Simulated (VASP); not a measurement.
# Co2IrN3 (P6_3/mmc) in VASP: notebook

Runs on Co2IrN3. Level: PBE. Tasks: single point.

Program: VASP 6.6.1. These are calculated values, not measurements. Logs are shortened: lines on timing, memory, paths and dates and some standing lists are left out, and cuts for length are marked.

## Step 1: The cell of the first run

The structure is hexagonal, space group P6_3/mmc (No. 194). The conventional cell has a = 2.782 Å, b = 2.782 Å, c = 16.038 Å, α = 90.00°, β = 90.00°, γ = 120.00°. Co (site symmetry 3m) has 6 N at 1.90 to 1.98 Å within 2.5 Å. Ir (site symmetry -6m2) has 6 N at 2.45 Å and 6 Ir at 2.78 Å and 6 Co at 3.28 Å within 3.3 Å. Within 2.8 Å of N (site symmetry -3m) lie 6 Co at 1.98 Å and 12 N at 2.70 to 2.78 Å. Within 2.5 Å of N (site symmetry 3m) lie 3 Co at 1.90 Å and 3 Ir at 2.45 Å.

## Step 2: Single point, PBE, collinear spin, ferromagnetic start

File INCAR:

```
SYSTEM = Co2IrN3
  PREC = Accurate
  ENCUT = 700
  EDIFF = 1E-6
  ISMEAR = 0
  SIGMA = 0.1
  LREAL = .False.
  LASPH = .True.
  NELM = 200
  ALGO = Normal
  ISIF = 2
  LWAVE = .False.
  LCHARG = .True.
  ISPIN = 2
  MAGMOM = 3 3 3 3 1 1 0 0 0 0 0 0
  LORBIT = 11
  LMAXMIX = 4
  GGA = PE
  LELF = .True.
  LVHAR = .True.
  NBANDS = 82
  GGA_COMPAT = .False.
```

File KPOINTS:

```
regular mesh
0
Gamma
  6 6 1
  0 0 0
```

File POSCAR:

```
Co2IrN3
1.0
    2.7817746612      0.0000000000      0.0000000000
   -1.3908873306      2.4090875242      0.0000000000
    0.0000000000      0.0000000000     16.0382447894
Co Ir N
4 2 6
Direct
    0.3333333333      0.6666666667      0.9280000000
    0.6666666667      0.3333333333      0.4280000000
    0.6666666667      0.3333333333      0.0720000000
    0.3333333333      0.6666666667      0.5720000000
    0.0000000000      0.0000000000      0.2500000000
    0.0000000000      0.0000000000      0.7500000000
    0.0000000000      0.0000000000      0.5000000000
    0.0000000000      0.0000000000      0.0000000000
    0.3333333333      0.6666666667      0.3650000000
    0.6666666667      0.3333333333      0.8650000000
    0.6666666667      0.3333333333      0.6350000000
    0.3333333333      0.6666666667      0.1350000000
```

Potentials or basis: VASP PAW PBE potentials, release 64 (Co_sv, Ir_sv_GW, N).

Launch:

```
cat potpaw_PBE.64/Co_sv/POTCAR potpaw_PBE.64/Ir_sv_GW/POTCAR potpaw_PBE.64/N/POTCAR > POTCAR
mpirun -np 1 vasp_std > vasp.out
```

OUTCAR:

```text
SYSTEM = Co2IrN3
   PREC = Accurate
   ENCUT = 700
   EDIFF = 1E-6
   ISMEAR = 0
   LREAL = .False.
   LASPH = .True.
   NELM = 200
   ISIF = 2
   ISPIN = 2
   LORBIT = 11
   GGA = PE

 ion  position               nearest neighbor table
   1  0.333  0.667  0.928-  10 1.90  10 1.90  10 1.90   8 1.98   8 1.98   8 1.98
   2  0.667  0.333  0.428-   9 1.90   9 1.90   9 1.90   7 1.98   7 1.98   7 1.98
   3  0.667  0.333  0.072-  12 1.90  12 1.90  12 1.90   8 1.98   8 1.98   8 1.98
   4  0.333  0.667  0.572-  11 1.90  11 1.90  11 1.90   7 1.98   7 1.98   7 1.98
   5  0.000  0.000  0.250-   9 2.45  12 2.45   9 2.45  12 2.45   9 2.45  12 2.45
   6  0.000  0.000  0.750-  10 2.45  11 2.45  10 2.45  11 2.45  10 2.45  11 2.45
   7  0.000  0.000  0.500-   2 1.98   4 1.98   4 1.98   2 1.98   2 1.98   4 1.98
   8  0.000  0.000  0.000-   1 1.98   3 1.98   1 1.98   3 1.98   3 1.98   1 1.98
   9  0.333  0.667  0.365-   2 1.90   2 1.90   2 1.90   5 2.45   5 2.45   5 2.45
  10  0.667  0.333  0.865-   1 1.90   1 1.90   1 1.90   6 2.45   6 2.45   6 2.45
  11  0.667  0.333  0.635-   4 1.90   4 1.90   4 1.90   6 2.45   6 2.45   6 2.45
  12  0.333  0.667  0.135-   3 1.90   3 1.90   3 1.90   5 2.45   5 2.45   5 2.45

  LATTYP: Found a hexagonal cell.
 ALAT       =     2.7817746612
 C/A-ratio  =     5.7654723127

  Lattice vectors:

 A1 = (   2.7817746612,   0.0000000000,   0.0000000000)
 A2 = (  -1.3908873306,   2.4090875242,   0.0000000000)
 A3 = (   0.0000000000,   0.0000000000,  16.0382447894)

Analysis of symmetry for initial positions (statically):
=====================================================================
 Subroutine PRICEL returns:
 Original cell was already a primitive cell.

 Routine SETGRP: Setting up the symmetry group for a
 hexagonal supercell.

 Subroutine GETGRP returns: Found 24 space group operations
 (whereof 12 operations were pure point group operations)
 out of a pool of 24 trial point group operations.

The static configuration has the point symmetry D_3d.
 The point group associated with its full space group is D_6h.

Analysis of symmetry for dynamics (positions and initial velocities):
=====================================================================
[... 184 lines left out ...]

 spin component 1

 k-point     1 :       0.0000    0.0000    0.0000
  band No.  band energies     occupation
      1     -84.5152      1.00000
      2     -84.5152      1.00000
      3     -84.5095      1.00000
      4     -84.5095      1.00000
      5     -81.5459      1.00000
      6     -81.5458      1.00000
[... 556 lines left out ...]
     77      13.5478      0.00000
     78      13.6174      0.00000
 Fermi energy:        10.8567806644

 spin component 2

 k-point     1 :       0.0000    0.0000    0.0000
  band No.  band energies     occupation
      1     -84.5161      1.00000
      2     -84.5161      1.00000
      3     -84.5104      1.00000
      4     -84.5104      1.00000
      5     -81.5456      1.00000
      6     -81.5455      1.00000
[... 556 lines left out ...]
     77      13.5473      0.00000
     78      13.6170      0.00000
 [bands above 78 left out]

------------------------ aborting loop because EDIFF is reached ----------------------------------------

  FORCE on cell =-STRESS in cart. coord.  units (eV):
  Direction    XX          YY          ZZ          XY          YZ          ZX
  --------------------------------------------------------------------------------------
  -------------------------------------------------------------------------------------
  Total        0.9909566      0.9909566      5.0911262     -0.0000000     -0.0000000      0.0000000
  in kB       14.7718154     14.7718154     75.8914903     -0.0000000     -0.0000000      0.0000000
  external PRESSURE =      35.1450403 kB  Pullay stress =       0.0000000 kB

 VOLUME and BASIS-vectors are now :
 -----------------------------------------------------------------------------
  energy-cutoff  :      700.00
  volume of cell :      107.48
      direct lattice vectors                 reciprocal lattice vectors
     2.781774661  0.000000000  0.000000000     0.359482748  0.207547461  0.000000000
    -1.390887331  2.409087524  0.000000000     0.000000000  0.415094923  0.000000000
     0.000000000  0.000000000 16.038244789     0.000000000  0.000000000  0.062350963

 POSITION                                       TOTAL-FORCE (eV/Angst)
 -----------------------------------------------------------------------------------
     -0.00000      1.60606     14.88349         0.000000      0.000000     -0.605823
      1.39089      0.80303      6.86437        -0.000000      0.000000     -0.605823
      1.39089      0.80303      1.15475         0.000000     -0.000000      0.605823
     -0.00000      1.60606      9.17388         0.000000     -0.000000      0.605823
      0.00000      0.00000      4.00956        -0.000000     -0.000000     -0.000000
      0.00000      0.00000     12.02868        -0.000000     -0.000000     -0.000000
      0.00000      0.00000      8.01912        -0.000000      0.000000     -0.000000
      0.00000      0.00000      0.00000        -0.000000      0.000000     -0.000000
     -0.00000      1.60606      5.85396        -0.000000      0.000000     -0.528176
      1.39089      0.80303     13.87308        -0.000000     -0.000000     -0.528176
      1.39089      0.80303     10.18429        -0.000000     -0.000000      0.528176
     -0.00000      1.60606      2.16516        -0.000000      0.000000      0.528176
 -----------------------------------------------------------------------------------
    total drift:                                0.000000      0.000000      0.000000

  FREE ENERGIE OF THE ION-ELECTRON SYSTEM (eV)
  ---------------------------------------------------
  free  energy   TOTEN  =       -86.9647679714 eV

  energy  without entropy=      -86.9204186810  energy(sigma->0) =      -86.94259333

 total charge

# of ion       s       p       d       f       tot
--------------------------------------------------
    1        2.230   6.151   6.740   0.000  15.121
    2        2.230   6.151   6.740   0.000  15.121
    3        2.230   6.151   6.740   0.000  15.121
    4        2.230   6.151   6.740   0.000  15.121
    5        3.430   6.056   6.320   0.020  15.826
    6        3.430   6.056   6.320   0.020  15.826
    7        1.248   2.437   0.000   0.000   3.685
    8        1.248   2.437   0.000   0.000   3.685
    9        1.279   2.301   0.000   0.000   3.580
   10        1.279   2.301   0.000   0.000   3.580
   11        1.279   2.301   0.000   0.000   3.580
   12        1.279   2.301   0.000   0.000   3.580
--------------------------------------------------
tot         23.394  50.793  39.601   0.039 113.826

 magnetization (x)

# of ion       s       p       d       f       tot
--------------------------------------------------
    1       -0.000  -0.000  -0.001   0.000  -0.001
    2       -0.000  -0.000  -0.001   0.000  -0.001
    3       -0.000  -0.000  -0.001   0.000  -0.001
    4       -0.000  -0.000  -0.001   0.000  -0.001
    5        0.000   0.000   0.000   0.000   0.001
    6        0.000   0.000   0.000   0.000   0.001
    7       -0.000  -0.000   0.000   0.000  -0.000
    8       -0.000  -0.000   0.000   0.000  -0.000
    9        0.000  -0.000   0.000   0.000  -0.000
   10        0.000  -0.000   0.000   0.000  -0.000
   11        0.000  -0.000   0.000   0.000  -0.000
   12        0.000  -0.000   0.000   0.000  -0.000
--------------------------------------------------
tot          0.000  -0.001  -0.002   0.000  -0.002
```

stdout:

```text
POSCAR found type information on POSCAR CoIrN
 POSCAR found :  3 types and      12 ions
 scaLAPACK will be used
 LDA part: xc-table for (Slater+PW92), standard interpolation
 POSCAR, INCAR and KPOINTS ok, starting setup
 FFT: planning ... GRIDC
 FFT: planning ... GRID_SOFT
 FFT: planning ... GRID
 WAVECAR not read
 entering main loop
```

It took 8.1 min on 1 thread of Intel Xeon Platinum 8375C at 2.90GHz (Ice Lake), shared host; peak memory 0.42 GiB.

Results:

```
Free energy                                           : -86.9648 eV
Pressure                                              : 3.5 GPa
Largest force                                         : 0.606 eV/Å
Band gap on the k mesh                                : zero (filled and empty bands overlap)
Net moment                                            : 0.00 μB per cell
Valence electrons inside the program's atomic spheres : Co 15.12; Ir 15.83; N 3.69, 3.58 (each value once)
```

Forces in eV/Å, atoms in the order of the input:
```
Co   0.000  0.000 -0.606
Co   0.000  0.000 -0.606
Co   0.000  0.000  0.606
Co   0.000  0.000  0.606
Ir   0.000  0.000  0.000
Ir   0.000  0.000  0.000
N    0.000  0.000  0.000
N    0.000  0.000  0.000
N    0.000  0.000 -0.528
N    0.000  0.000 -0.528
N    0.000  0.000  0.528
N    0.000  0.000  0.528
```

Caveat: the k points lie up to 0.43 Å⁻¹ apart; the moments typed at the start vanished in this run; spin-orbit coupling is left out, which moves the levels of the heavy elements. With open d or f shells a metallic result of PBE can be an artefact of self-interaction; +U or a hybrid may open a gap.

## Step 3: Single point, PBE

This run uses another cell than the first one, of 9.07 Å³/atom.

File INCAR:

```
SYSTEM = Co2IrN3
PREC = Accurate
ENCUT = 700
EDIFF = 1E-6
ISMEAR = 0
SIGMA = 0.1
LREAL = .False.
LASPH = .True.
NELM = 120
ALGO = Normal
ISIF = 2
LWAVE = .False.
LCHARG = .True.
GGA = PE
LELF = .True.
LVHAR = .True.
NBANDS = 78
GGA_COMPAT = .False.
```

File KPOINTS:

```
Automatic mesh
0
Gamma
  6 6 1
  0 0 0
```

File POSCAR:

```
Co2IrN3
1.0
    2.7511264731      0.0000000000      0.0000000000
   -1.3755632366      2.3825454147      0.0000000000
    0.0000000000      0.0000000000     16.6048133045
Co Ir N
4 2 6
Direct
    0.3333333333      0.6666666667      0.9235622041
    0.6666666667      0.3333333333      0.4235622041
    0.6666666667      0.3333333333      0.0764377959
    0.3333333333      0.6666666667      0.5764377959
    0.0000000000      0.0000000000      0.2500000000
    0.0000000000      0.0000000000      0.7500000000
    0.0000000000      0.0000000000      0.5000000000
    0.0000000000      0.0000000000      0.0000000000
    0.3333333333      0.6666666667      0.3621578218
    0.6666666667      0.3333333333      0.8621578218
    0.6666666667      0.3333333333      0.6378421782
    0.3333333333      0.6666666667      0.1378421782
```

Potentials or basis: VASP PAW PBE potentials, release 64 (Co_sv, Ir_sv_GW, N).

Launch:

```
cat potpaw_PBE.64/Co_sv/POTCAR potpaw_PBE.64/Ir_sv_GW/POTCAR potpaw_PBE.64/N/POTCAR > POTCAR
mpirun -np 1 vasp_std > vasp.out
```

Wall time 3.4 min (1 thread of Intel Xeon Platinum 8488C (Sapphire Rapids), shared host); peak memory 0.31 GiB.

It converged, with:

```
Free energy            : -87.1973 eV
Pressure               : -0.7 GPa
Largest force          : 0.015 eV/Å
Band gap on the k mesh : zero (bands 66 and 67 overlap by 0.27 eV)
```

Forces in eV/Å, atoms in the order of the input:
```
Co   0.000  0.000  0.015
Co   0.000  0.000  0.015
Co   0.000  0.000 -0.015
Co   0.000  0.000 -0.015
Ir   0.000  0.000  0.000
Ir   0.000  0.000  0.000
N    0.000  0.000  0.000
N    0.000  0.000  0.000
N    0.000  0.000 -0.012
N    0.000  0.000 -0.012
N    0.000  0.000  0.012
N    0.000  0.000  0.012
```

Stress tensor (GPa, compression positive):
```
-0.68  0.00  0.00
 0.00 -0.68  0.00
 0.00  0.00 -0.85
```

Levels at points of the mesh, in eV from the Fermi level:
```csv
k point,band 64,band 65,band 66,band 67,band 68,band 69
"(0.00, 0.00, 0.00)",-0.52,-0.52,-0.36,-0.17,-0.17,0.24
"(0.50, 0.00, 0.00)",-0.21,-0.14,-0.02,0.78,0.83,1.09
```

Caveat: the k points lie up to 0.44 Å⁻¹ apart; spin-orbit coupling is left out, which moves the levels of the heavy elements; the run has no spin polarisation. Spin polarisation is off, so any magnetic state and its effect on volume and gap are missing.
